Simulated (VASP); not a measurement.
**ZrAl3B3N: relaxation of cell and atoms with PBE**

The system is ZrAl3B3N.

```xyz
8
Lattice="4.2043 0.0000 0.0000 0.0000 4.2043 0.0000 0.0000 0.0000 5.8219" Properties=species:S:1:pos:R:3 pbc="T T T"
Zr    2.1021    2.1021    2.9110
Al    0.0000    2.1021    0.0000
Al    2.1021    0.0000    0.0000
Al    2.1021    2.1021    0.0000
B     0.0000    0.0000    1.7260
B     0.0000    0.0000    4.0959
B     0.0000    0.0000    0.0000
N     0.0000    0.0000    2.9110
```

The cell was generated, and may not be a known phase.

```json
{
  "Program": "VASP 6.6.1",
  "Task": "relaxation of cell and atoms",
  "Functional": "PBE",
  "Potentials or basis": "VASP PAW PBE potentials, release 64 (Zr_sv, Al, B, N)",
  "Cutoff": "600 eV",
  "k mesh": "3 × 3 × 2",
  "Occupations": "gaussian, width 0.15 eV",
  "Spin": "no spin polarisation",
  "Dipole correction": "no",
  "Further INCAR settings": "ALGO = Normal; EDIFF = 1e-06; IBRION = 2; EDIFFG = -0.08; NSW = 36; ISIF = 3"
}
```

```
Relaxed volume                        : 17.11 Å³/atom
Relaxed cell                          : a = 4.918 Å, b = 4.918 Å, c = 5.659 Å, α = 90.00°, β = 90.00°, γ = 90.00°
Space group after relaxing (to 0.1 Å) : P4/mmm (No. 123)
Pressure after relaxing               : 0.2 GPa
Largest force after relaxing          : 0.036 eV/Å
Band gap on the k mesh                : zero (an odd number of electrons rules out a gap without spin polarisation)
```

Forces on the atoms (eV/Å):
```
Zr   0.000  0.000  0.000
Al   0.000  0.000  0.000
Al   0.000  0.000  0.000
Al   0.000  0.000  0.000
B    0.000  0.000 -0.036
B    0.000  0.000  0.036
B    0.000  0.000  0.000
N    0.000  0.000  0.000
```

Stress tensor (GPa, compression positive):
```
 0.40  0.00  0.00
 0.00  0.40  0.00
 0.00  0.00 -0.28
```

Final structure:
```
Zr Al B N
1.0
     4.91848    0.00000    0.00000
     0.00000    4.91848    0.00000
     0.00000    0.00000    5.65887
Zr Al B N
1 3 3 1
Direct
  0.50000 0.50000 0.50000
  0.00000 0.50000 0.00000
  0.50000 0.00000 0.00000
  0.50000 0.50000 0.00000
  0.00000 0.00000 0.26673
  0.00000 0.00000 0.73327
  0.00000 0.00000 0.00000
  0.00000 0.00000 0.50000
```

Levels at points of the mesh, in eV from the Fermi level:
```csv
k point,band 15,band 16,band 17,band 18,band 19,band 20
"(0.00, 0.00, 0.00)",-0.95,-0.73,-0.62,-0.62,0.22,0.22
"(0.00, 0.00, 0.50)",-2.55,-0.79,-0.66,-0.66,-0.30,0.71
```

Run time: 5.9 min on 1 thread of Intel(R) Xeon(R) 6975P-C (Granite Rapids) (shared host), peak memory 0.25 GiB.

Caveat: the k points lie up to 0.56 Å⁻¹ apart in the final cell, too coarse for converged energies and pressures of a metal; the volume moved by over 15 % at a fixed basis, so the end points are rough; an odd number of electrons without spin polarisation forces a metal; a magnetic or distorted state may lie lower; the relaxation stopped at a loose force limit of 0.08 eV/Å, so its end isn't a converged minimum.
